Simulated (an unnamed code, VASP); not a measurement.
MgO in VASP and in the unnamed code

```
Mg O
1.0
     3.08300    0.00000    0.00000
    -1.54150    2.66996    0.00000
     0.00000    0.00000   28.00000
Mg O
1 1
Direct
  0.33333 0.66667 0.51530
  0.66667 0.33333 0.48470
```

Alike in both runs: task single point; functional LDA; k mesh 9 × 9 × 1; occupations gaussian, width 0.02 eV; no spin polarisation.

```csv
,VASP,unnamed code
version,VASP 6.6.1,unnamed code
potentials or method,"VASP PAW LDA potentials, release 64 (Mg, O), cutoff 520 eV","scalar-relativistic, plane waves, PAW"
valence electrons in the cell,8,16
```

The unnamed code gave:

```
gap on the k mesh at the Fermi level (eV) : 0.22
least direct gap on the mesh (eV)         : 0.22
rms of the force components (eV/Å)        : 2.335
```

Question: Estimate VASP's values.

Answer: gap on the k mesh at the Fermi level (eV): 0.20; least direct gap on the mesh (eV): 0.20; rms of the force components (eV/Å): 2.345.

LDA's correlation is that of Perdew and Zunger in VASP and of Perdew and Wang (1992) in the unnamed code. Atom by atom the forces differ by 0.010 eV/Å (rms over components). VASP's potentials hold 8 valence electrons a cell and the unnamed code's 16, so a difference there can come from the potentials and not from the codes.

Cost of the runs:

|  | VASP | unnamed code |
| --- | --- | --- |
| wall time | not given | 0.72 s |
| run on | 1 core | 4 threads |
| processor | Intel Xeon 6975P-C (Granite Rapids) | Intel Xeon 6975P-C (Granite Rapids) |
| launch command | `mpirun -np 1 vasp_std > vasp.out` | `dft run input.yaml --threads 4 --pin off --max-ram 12288MiB --backend cpu --events-out ev --progress --plain --runs-dir out` |

Each time is that of a single run on a shared host, so it is rough. A run may also have computed things that aren't shown. The unnamed code was a development build. These times show the scale of the cost.
